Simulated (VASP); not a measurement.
Set up this calculation in VASP 6.6.1, as the native input.

- Task: single point
- Functional: r2SCAN
- Potentials or basis: VASP PAW PBE potentials, release 64 (K_sv, I)
- Cutoff: 550 eV
- k mesh: 2 × 2 × 2
- Occupations: gaussian, width 0.01 eV
- Spin: no spin polarisation
- Dipole correction: no
- Further INCAR settings: ALGO = Normal; EDIFF = 1e-06; NBANDS = 15

KI:

```
K I
1.0
     0.00000    3.54457    3.54457
     3.54457    0.00000    3.54457
     3.54457    3.54457    0.00000
K I
1 1
Cartesian
  0.0000 0.0000 0.0000
  3.5446 3.5446 3.5446
```

These files were run (other wordings do the same):

POSCAR

```
KI
1.0
    0.0000000000      3.5445661365      3.5445661365
    3.5445661365      0.0000000000      3.5445661365
    3.5445661365      3.5445661365      0.0000000000
K I
1 1
Direct
    0.0000000000      0.0000000000      0.0000000000
    0.5000000000      0.5000000000      0.5000000000
```

INCAR.step1

```
ALGO = Normal
EDIFF = 1E-5
ENCUT = 550
GGA = PE
GGA_COMPAT = False
ISMEAR = 0
LASPH = True
LCHARG = False
LREAL = False
LWAVE = True
NBANDS = 15
NELM = 120
PREC = Accurate
SIGMA = 0.01
```

INCAR.step2

```
ALGO = Normal
EDIFF = 1E-6
ENCUT = 550
GGA_COMPAT = False
ISIF = 2
ISMEAR = 0
ISTART = 1
LASPH = True
LCHARG = False
LMIXTAU = True
LREAL = False
LWAVE = False
METAGGA = R2SCAN
NBANDS = 15
NELM = 120
PREC = Accurate
SIGMA = 0.01
```

KPOINTS

```
k-points
0
Gamma
  2 2 2
```

Potentials or basis: VASP PAW PBE potentials, release 64 (K_sv, I).

Run with:

```sh
$ cat potpaw_PBE.64/K_sv/POTCAR potpaw_PBE.64/I/POTCAR > POTCAR
$ cp INCAR.step1 INCAR
$ mpirun -np 1 vasp_std > vasp.out
$ cp INCAR.step2 INCAR
$ mpirun -np 1 vasp_std > vasp.out
```

It gave:

| Item | Value |
| --- | --- |
| Pressure | 0.6 GPa |
| Band gap on the k mesh | 4.54 eV |

Caveat: the k points lie up to 0.77 Å⁻¹ apart; the PAW data sets were made with another functional, which shifts forces and pressure a little; spin-orbit coupling is left out, which moves the levels of the heavy elements.

It took 34 s on 1 thread of Intel(R) Xeon(R) Platinum 8375C CPU @ 2.90GHz (Ice Lake), with other jobs on the host, peak memory 0.25 GiB.
